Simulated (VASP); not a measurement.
**Co: single point with r2SCAN**

Crystal: Co.

```
Co
1.0
     2.42715    0.00000    0.00000
    -1.21357    2.10197    0.00000
     0.00000    0.00000    3.91265
Co
2
Direct
  0.33333 0.66667 0.25000
  0.66667 0.33333 0.75000
```

* Program: VASP 6.6.1
* Task: single point
* Functional: r2SCAN
* Potentials or basis: VASP PAW PBE potentials, release 64 (Co)
* Cutoff: 520 eV
* k mesh: 15 × 15 × 8
* Occupations: gaussian, width 0.01 eV
* Spin: no spin polarisation
* Dipole correction: no
* Further INCAR settings: ALGO = Normal; EDIFF = 1e-06; NBANDS = 16

| Property | Result |
| --- | --- |
| Pressure | -0.8 GPa |
| Band gap on the k mesh | zero (bands 9 and 10 overlap by 1.69 eV) |

Stress tensor (GPa, compression positive):
```
-0.72  0.00  0.00
 0.00 -0.72  0.00
 0.00  0.00 -1.07
```

Levels at points of the mesh, in eV from the Fermi level:
```tsv
k point	band 6	band 7	band 8	band 9	band 10	band 11	band 12	band 13
(0.00, 0.00, 0.00)	-1.65	-1.65	-1.25	-1.25	-0.17	0.09	0.09	7.92
(0.00, 0.00, 0.50)	-2.13	-2.13	-2.13	-0.27	-0.27	-0.27	-0.27	16.90
```

Run time: 2.3 min on 1 thread of Intel(R) Xeon(R) Platinum 8259CL CPU @ 2.50GHz (Skylake/Cascade Lake), with other jobs on the host, peak memory 0.16 GiB.

Caveat: the PAW data sets were made with another functional, which shifts forces and pressure a little; the run has no spin polarisation. Spin polarisation is off, so any magnetic state and its effect on volume and gap are missing.
